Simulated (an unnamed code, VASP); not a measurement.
**Sr2SO in VASP and in the unnamed code**

```xyz
4
Lattice="1.9513 1.1266 6.4573 -1.9513 1.1266 6.4573 0.0000 -2.2532 6.4573" Properties=species:S:1:pos:R:3 pbc="T T T"
O     1.9513    1.1266    6.4573
S     0.0000    0.0000    9.6859
Sr    0.0000    0.0000    5.0525
Sr    0.0000    0.0000   14.3193
```

Alike in both runs: task single point; functional r2SCAN; k mesh 6 × 6 × 6; no spin polarisation.

|  | VASP | unnamed code |
| --- | --- | --- |
| version | VASP 6.6.1 | unnamed code |
| potentials or method | VASP PAW PBE potentials, release 64 (O, S, Sr_sv) | plane waves, PAW |
| plane-wave cutoff (eV) | 520 | 500 |
| occupations | gaussian, width 0.01 eV | fixed |
| valence electrons in the cell | 32 | 32 |

```csv
,VASP,unnamed code,unnamed code less VASP
gap on the k mesh at the Fermi level (eV),2.76,2.79,+0.031
pressure (GPa),2.5,2.2,-0.31
"traceless stress, the component that is largest in VASP (GPa)",0.06,0.06,-0.004
rms of the force components (eV/Å),0.025,0.029,+0.0035
```

VASP's potentials were made for PBE, not for r2SCAN. Atom by atom the forces differ by 0.004 eV/Å (rms over components).

Cost of the runs:

- unnamed code: 5 s of wall time on 2 threads of an Arm Neoverse V1, started by `dft run input.yaml --threads 2 --pin off --max-ram 2764MiB --backend cpu --events-out ev --progress --plain --runs-dir out`.

Each run was timed once on a host shared with other jobs, which can slow it. A time includes anything else that the run computed. The unnamed code was a development build.
